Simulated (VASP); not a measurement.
# MgSe (F-43m) in VASP: further runs

Runs on MgSe. Level: PBE. Tasks: single point.

All numbers are computed with VASP 6.6.1; they aren't measurements. Logs are shortened: lines on timing, memory, paths and dates and some standing lists are left out, and cuts for length are marked.

### 1 The cell of the first run

The structure is cubic, space group F-43m (No. 216). The conventional cell has a = 5.995 Å, b = 5.995 Å, c = 5.995 Å, α = 90.00°, β = 90.00°, γ = 90.00°. Within 3.4 Å of Mg (site symmetry -43m) lie 4 Se at 2.60 Å. Se (site symmetry -43m) has 4 Mg at 2.60 Å within 3.4 Å.

### 2 Single point, PBE

The input, INCAR:

```
PREC = Accurate
ENCUT = 600
EDIFF = 1E-6
ISMEAR = 0
SIGMA = 0.01
LREAL = False
LASPH = True
NELM = 120
ALGO = Normal
ISIF = 2
LWAVE = False
LCHARG = True
GGA = PE
LELF = True
LVHAR = True
NBANDS = 11
GGA_COMPAT = False
```

The input, KPOINTS:

```
Automatic mesh
0
Gamma
  6 6 6
```

The input, POSCAR:

```
MgSe
1.0
    0.0000000000      2.9975937576      2.9975937576
    2.9975937576      0.0000000000      2.9975937576
    2.9975937576      2.9975937576      0.0000000000
Mg Se
1 1
Direct
    0.0000000000      0.0000000000      0.0000000000
    0.2500000000      0.2500000000      0.2500000000
```

Potentials or basis: VASP PAW PBE potentials, release 64 (Mg, Se).

Run with:

```
$ cat potpaw_PBE.64/Mg/POTCAR potpaw_PBE.64/Se/POTCAR > POTCAR
$ mpirun -np 1 vasp_std > vasp.out
```

OUTCAR:

```text
PREC = Accurate
   ENCUT = 600
   EDIFF = 1E-6
   ISMEAR = 0
   LREAL = False
   LASPH = True
   NELM = 120
   ISIF = 2
   GGA = PE

 ion  position               nearest neighbor table
   1  0.000  0.000  0.000-   2 2.60   2 2.60   2 2.60   2 2.60
   2  0.250  0.250  0.250-   1 2.60   1 2.60   1 2.60   1 2.60

  LATTYP: Found a face centered cubic cell.
 ALAT       =     5.9951875152

  Lattice vectors:

 A1 = (   0.0000000000,   2.9975937576,   2.9975937576)
 A2 = (   2.9975937576,   0.0000000000,   2.9975937576)
 A3 = (   2.9975937576,   2.9975937576,   0.0000000000)

Analysis of symmetry for initial positions (statically):
=====================================================================
 Subroutine PRICEL returns:
 Original cell was already a primitive cell.

 Routine SETGRP: Setting up the symmetry group for a
 face centered cubic supercell.

 Subroutine GETGRP returns: Found 24 space group operations
 (whereof 24 operations were pure point group operations)
 out of a pool of 48 trial point group operations.

The static configuration has the point symmetry T_d .

Analysis of symmetry for dynamics (positions and initial velocities):
=====================================================================
 Subroutine PRICEL returns:
 Original cell was already a primitive cell.

 Routine SETGRP: Setting up the symmetry group for a
 face centered cubic supercell.

 Subroutine GETGRP returns: Found 24 space group operations
 (whereof 24 operations were pure point group operations)
 out of a pool of 48 trial point group operations.

The dynamic configuration has the point symmetry T_d .

 Subroutine INISYM returns: Found 24 space group operations
 (whereof 24 operations are pure point group operations),
 and found     1 'primitive' translations

----------------------------------------------------------------------------------------

                                     Primitive cell

  volume of cell :      53.8702

  direct lattice vectors                    reciprocal lattice vectors
     0.000000000  2.997593758  2.997593758    -0.166800454  0.166800454  0.166800454
     2.997593758  0.000000000  2.997593758     0.166800454 -0.166800454  0.166800454
     2.997593758  2.997593758  0.000000000     0.166800454  0.166800454 -0.166800454

  length of vectors
     4.239237746  4.239237746  4.239237746     0.288906861  0.288906861  0.288906861

  position of ions in fractional coordinates (direct lattice)
     0.000000000  0.000000000  0.000000000
     0.250000000  0.250000000  0.250000000

[... 76 lines left out ...]
   TEBEG  =    0.0;   TEEND  =   0.0 temperature during run
   PSTRESS=    0.0 pullay stress
   NELECT =       8.0000    total number of electrons
   NUPDOWN=      -1.0000    fix difference up-down
   EMIN   =  10.00;   EMAX   =-10.00  energy-range for DOS
   EFERMI =   0.00;   METHOD = LEGACY
   ISMEAR =     0;   SIGMA  =   0.01  broadening in eV -4-tet -1-fermi 0-gaus
   EFERMI_NEDOS =   21; number of points for ismear=-14 and -15
   IALGO  =     38    algorithm
   IMIX   =      4    mixing-type and parameters
     AMIX     =   0.40;   BMIX     =  1.00
     AMIX_MAG =   1.60;   BMIX_MAG =  1.00
  volume/ion in A,a.u.               =      26.94       181.77
  Fermi-wavevector in a.u.,A,eV,Ry     =   0.866939  1.638278 10.225919  0.751584
  Thomas-Fermi vector in A             =   1.985401
   LORBIT       =      0    0 simple, 1 ext, 2 COOP (PROOUT), +10 PAW based schemes
   GGA     = PE    functional components
   LHFCALC =     F    Hartree Fock is set to
   AEXX    =    0.0000 exact exchange contribution
   IVDW    =     0    specifies the selected vdW correction
   LEPSILON=     F    determine dielectric tensor
   LRPA    =     F    only Hartree local field effects (RPA)
 non-spin polarized calculation
 Gauss-broadening in eV      SIGMA  =   0.01
  energy-cutoff  :      600.00
  volume of cell :       53.87
 maximum number of plane-waves:      1820
 NGX is ok and might be reduce to    36
   NGX = 17   NGY = 17   NGZ = 17

 number of electron       8.0000000 magnetization

 Free energy of the ion-electron system (eV)
  ---------------------------------------------------
  ext. energy  EPLUGINS =         0.00000000
  ---------------------------------------------------
  free energy    TOTEN  =        -7.51906243 eV

  energy without entropy =       -7.51906243  energy(sigma->0) =       -7.51906243

 E-fermi :   0.5786     XC(G=0):  -8.0907

 val. band max:        0.5299847146   @ k =   0.0000   0.0000   0.0000
 cond. band min:       3.0652375037   @ k =   0.0000   0.0000   0.0000
 fundamental gap:      2.5352527891
 Fermi energy:         0.5785796011

 k-point     1 :       0.0000    0.0000    0.0000
  band No.  band energies     occupation
      1     -10.9960      2.00000
      2       0.5300      2.00000
      3       0.5300      2.00000
      4       0.5300      2.00000
      5       3.0652      0.00000
      6       7.5814      0.00000
      7       7.5814      0.00000
      8       7.5814      0.00000
      9      10.7559      0.00000
     10      10.7559      0.00000
     11      12.0301      0.00000
[... 197 lines left out ...]
 k-point    16 :      -0.3333    0.5000    0.1667
  band No.  band energies     occupation
      1     -10.2956      2.00000
      2      -2.0610      2.00000
      3      -1.0464      2.00000
      4      -0.7551      2.00000
      5       5.0994      0.00000
      6       6.5793      0.00000
      7       8.8834      0.00000
      8       9.2674      0.00000
      9      11.7825      0.00000
     10      13.3203      0.00000
     11      13.8549      0.00000

------------------------ aborting loop because EDIFF is reached ----------------------------------------

  FORCE on cell =-STRESS in cart. coord.  units (eV):
  Direction    XX          YY          ZZ          XY          YZ          ZX
  --------------------------------------------------------------------------------------
  -------------------------------------------------------------------------------------
  Total       -0.0150741     -0.0150741     -0.0150741     -0.0000000     -0.0000000     -0.0000000
  in kB       -0.4483249     -0.4483249     -0.4483249     -0.0000000     -0.0000000     -0.0000000
  external PRESSURE =      -0.4483249 kB  Pullay stress =       0.0000000 kB

 VOLUME and BASIS-vectors are now :
 -----------------------------------------------------------------------------
  energy-cutoff  :      600.00
  volume of cell :       53.87
      direct lattice vectors                 reciprocal lattice vectors
     0.000000000  2.997593758  2.997593758    -0.166800454  0.166800454  0.166800454
     2.997593758  0.000000000  2.997593758     0.166800454 -0.166800454  0.166800454
     2.997593758  2.997593758  0.000000000     0.166800454  0.166800454 -0.166800454

 POSITION                                       TOTAL-FORCE (eV/Angst)
 -----------------------------------------------------------------------------------
      0.00000      0.00000      0.00000        -0.000000     -0.000000      0.000000
      1.49880      1.49880      1.49880         0.000000      0.000000     -0.000000
 -----------------------------------------------------------------------------------
    total drift:                                0.000000      0.000000      0.000000

  FREE ENERGIE OF THE ION-ELECTRON SYSTEM (eV)
  ---------------------------------------------------
  free  energy   TOTEN  =        -7.5190624328 eV

  energy  without entropy=       -7.5190624328  energy(sigma->0) =       -7.51906243
```

OSZICAR:

```text
N       E                     dE             d eps       ncg     rms          rms(c)
DAV:   1     0.291720324086E+02    0.29172E+02   -0.33929E+03   352   0.636E+02
DAV:   2    -0.543373366275E+01   -0.34606E+02   -0.32741E+02   402   0.970E+01
DAV:   3    -0.785883926358E+01   -0.24251E+01   -0.24203E+01   437   0.285E+01
DAV:   4    -0.787739038066E+01   -0.18551E-01   -0.18550E-01   403   0.296E+00
DAV:   5    -0.787754591292E+01   -0.15553E-03   -0.15553E-03   423   0.276E-01    0.297E+00
DAV:   6    -0.754776816411E+01    0.32978E+00   -0.70394E-01   379   0.294E+00    0.179E+00
DAV:   7    -0.751357046522E+01    0.34198E-01   -0.25812E-01   406   0.193E+00    0.101E+00
DAV:   8    -0.751920099098E+01   -0.56305E-02   -0.15012E-02   391   0.639E-01    0.371E-01
DAV:   9    -0.751893173929E+01    0.26925E-03   -0.55831E-04   415   0.113E-01    0.199E-01
DAV:  10    -0.751904768983E+01   -0.11595E-03   -0.58354E-04   400   0.101E-01    0.268E-02
DAV:  11    -0.751906060395E+01   -0.12914E-04   -0.64824E-05   406   0.317E-02    0.294E-02
DAV:  12    -0.751906237619E+01   -0.17722E-05   -0.85786E-06   421   0.124E-02    0.283E-03
DAV:  13    -0.751906243282E+01   -0.56625E-07   -0.13477E-07   265   0.200E-03
   1 F= -.75190624E+01 E0= -.75190624E+01  d E =-.434880E-14
```

stdout:

```text
POSCAR found type information on POSCAR MgSe
 POSCAR found :  2 types and       2 ions
 scaLAPACK will be used
 LDA part: xc-table for (Slater+PW92), standard interpolation
 POSCAR, INCAR and KPOINTS ok, starting setup
 FFT: planning ... GRIDC
 FFT: planning ... GRID_SOFT
 FFT: planning ... GRID
 WAVECAR not read
 entering main loop
```

It took 10 s on 1 thread of AMD EPYC 9R45 (Zen 5), shared host; peak memory 0.17 GiB.

What came out:

```
Free energy            : -7.5191 eV
Pressure               : 0.0 GPa
Band gap on the k mesh : 2.54 eV, direct
```

### 3 Single point, PBE (volume changed by -6%)

INCAR is that of step 2.

The input, KPOINTS:

```
regular mesh
0
Gamma
  6 6 6
```

The input, POSCAR:

```
MgSe
1.0
    0.0000000000      2.9364012045      2.9364012045
    2.9364012045      0.0000000000      2.9364012045
    2.9364012045      2.9364012045      0.0000000000
Mg Se
1 1
Direct
    0.0000000000      0.0000000000      0.0000000000
    0.2500000000      0.2500000000      0.2500000000
```

Potentials or basis: VASP PAW PBE potentials, release 64 (Mg, Se).

Run with:

```
$ cat potpaw_PBE.64/Mg/POTCAR potpaw_PBE.64/Se/POTCAR > POTCAR
$ mpirun -np 1 vasp_std > vasp.out
```

OUTCAR:

```text
PREC = Accurate
   ENCUT = 600
   EDIFF = 1E-6
   ISMEAR = 0
   LREAL = False
   LASPH = True
   NELM = 120
   ISIF = 2
   GGA = PE

 ion  position               nearest neighbor table
   1  0.000  0.000  0.000-   2 2.54   2 2.54   2 2.54   2 2.54
   2  0.250  0.250  0.250-   1 2.54   1 2.54   1 2.54   1 2.54

  LATTYP: Found a face centered cubic cell.
 ALAT       =     5.8728024090

  Lattice vectors:

 A1 = (   0.0000000000,   2.9364012045,   2.9364012045)
 A2 = (   2.9364012045,   0.0000000000,   2.9364012045)
 A3 = (   2.9364012045,   2.9364012045,   0.0000000000)

Analysis of symmetry for initial positions (statically):
=====================================================================
 Subroutine PRICEL returns:
 Original cell was already a primitive cell.

 Routine SETGRP: Setting up the symmetry group for a
 face centered cubic supercell.

 Subroutine GETGRP returns: Found 24 space group operations
 (whereof 24 operations were pure point group operations)
 out of a pool of 48 trial point group operations.

The static configuration has the point symmetry T_d .

[... 161 lines left out ...]
      1     -10.8291      2.00000
      2       0.8949      2.00000
      3       0.8949      2.00000
      4       0.8949      2.00000
      5       3.7003      0.00000
      6       8.1040      0.00000
      7       8.1040      0.00000
      8       8.1040      0.00000
      9      11.2741      0.00000
     10      11.2741      0.00000
     11      12.8184      0.00000
[... 197 lines left out ...]
 k-point    16 :      -0.3333    0.5000    0.1667
  band No.  band energies     occupation
      1     -10.0164      2.00000
      2      -1.8530      2.00000
      3      -0.8147      2.00000
      4      -0.5029      2.00000
      5       5.4715      0.00000
      6       7.1279      0.00000
      7       9.5191      0.00000
      8       9.9546      0.00000
      9      12.6248      0.00000
     10      14.0774      0.00000
     11      14.6299      0.00000

------------------------ aborting loop because EDIFF is reached ----------------------------------------

  FORCE on cell =-STRESS in cart. coord.  units (eV):
  Direction    XX          YY          ZZ          XY          YZ          ZX
  --------------------------------------------------------------------------------------
  -------------------------------------------------------------------------------------
  Total        0.9883456      0.9883456      0.9883456      0.0000000     -0.0000000     -0.0000000
  in kB       31.2711051     31.2711051     31.2711051      0.0000000     -0.0000000     -0.0000000
  external PRESSURE =      31.2711051 kB  Pullay stress =       0.0000000 kB

 VOLUME and BASIS-vectors are now :
 -----------------------------------------------------------------------------
  energy-cutoff  :      600.00
  volume of cell :       50.64
      direct lattice vectors                 reciprocal lattice vectors
     0.000000000  2.936401205  2.936401205    -0.170276459  0.170276459  0.170276459
     2.936401205  0.000000000  2.936401205     0.170276459 -0.170276459  0.170276459
     2.936401205  2.936401205  0.000000000     0.170276459  0.170276459 -0.170276459

 POSITION                                       TOTAL-FORCE (eV/Angst)
 -----------------------------------------------------------------------------------
      0.00000      0.00000      0.00000         0.000000      0.000000     -0.000000
      1.46820      1.46820      1.46820        -0.000000     -0.000000      0.000000
 -----------------------------------------------------------------------------------
    total drift:                                0.000000      0.000000      0.000000

  FREE ENERGIE OF THE ION-ELECTRON SYSTEM (eV)
  ---------------------------------------------------
  free  energy   TOTEN  =        -7.4896876385 eV

  energy  without entropy=       -7.4896876385  energy(sigma->0) =       -7.48968764
```

OSZICAR:

```text
N       E                     dE             d eps       ncg     rms          rms(c)
DAV:   1     0.292375922434E+02    0.29238E+02   -0.35630E+03   352   0.653E+02
DAV:   2    -0.563963889463E+01   -0.34877E+02   -0.33898E+02   413   0.961E+01
DAV:   3    -0.781871826992E+01   -0.21791E+01   -0.21758E+01   433   0.281E+01
DAV:   4    -0.783525487607E+01   -0.16537E-01   -0.16535E-01   396   0.289E+00
DAV:   5    -0.783539422652E+01   -0.13935E-03   -0.13935E-03   449   0.267E-01    0.304E+00
DAV:   6    -0.751991343189E+01    0.31548E+00   -0.64468E-01   370   0.288E+00    0.187E+00
DAV:   7    -0.748451685072E+01    0.35397E-01   -0.25620E-01   409   0.196E+00    0.104E+00
DAV:   8    -0.748978716128E+01   -0.52703E-02   -0.13501E-02   394   0.615E-01    0.367E-01
DAV:   9    -0.748957054608E+01    0.21662E-03   -0.46288E-04   421   0.105E-01    0.190E-01
DAV:  10    -0.748967725251E+01   -0.10671E-03   -0.45547E-04   391   0.915E-02    0.260E-02
DAV:  11    -0.748968588130E+01   -0.86288E-05   -0.58006E-05   418   0.302E-02    0.249E-02
DAV:  12    -0.748968759985E+01   -0.17186E-05   -0.58334E-06   400   0.107E-02    0.249E-03
DAV:  13    -0.748968763855E+01   -0.38691E-07   -0.84709E-08   257   0.164E-03
   1 F= -.74896876E+01 E0= -.74896876E+01  d E =-.396692E-32
```

stdout:

```text
POSCAR found type information on POSCAR MgSe
 POSCAR found :  2 types and       2 ions
 scaLAPACK will be used
 LDA part: xc-table for (Slater+PW92), standard interpolation
 POSCAR, INCAR and KPOINTS ok, starting setup
 FFT: planning ... GRIDC
 FFT: planning ... GRID_SOFT
 FFT: planning ... GRID
 WAVECAR not read
 entering main loop
```

Run time: 10 s. Hardware: 1 thread of AMD EPYC 9R45 (Zen 5), shared host; peak memory 0.18 GiB.

What came out:

| Property | Result |
| --- | --- |
| Free energy | -7.4897 eV |
| Pressure | 3.1 GPa |
| Band gap on the k mesh | 2.81 eV, direct |

Levels at points of the mesh, in eV from the valence-band top:
```
           k point  band 2  band 3  band 4  band 5  band 6  band 7
(0.00, 0.00, 0.00)    0.00    0.00    0.00    2.81    7.21    7.21
(0.50, 0.00, 0.00)   -3.34   -0.38   -0.38    4.35    6.98    6.98
(0.50, 0.50, 0.00)   -3.05   -1.16   -1.16    3.40    4.94   11.06
```
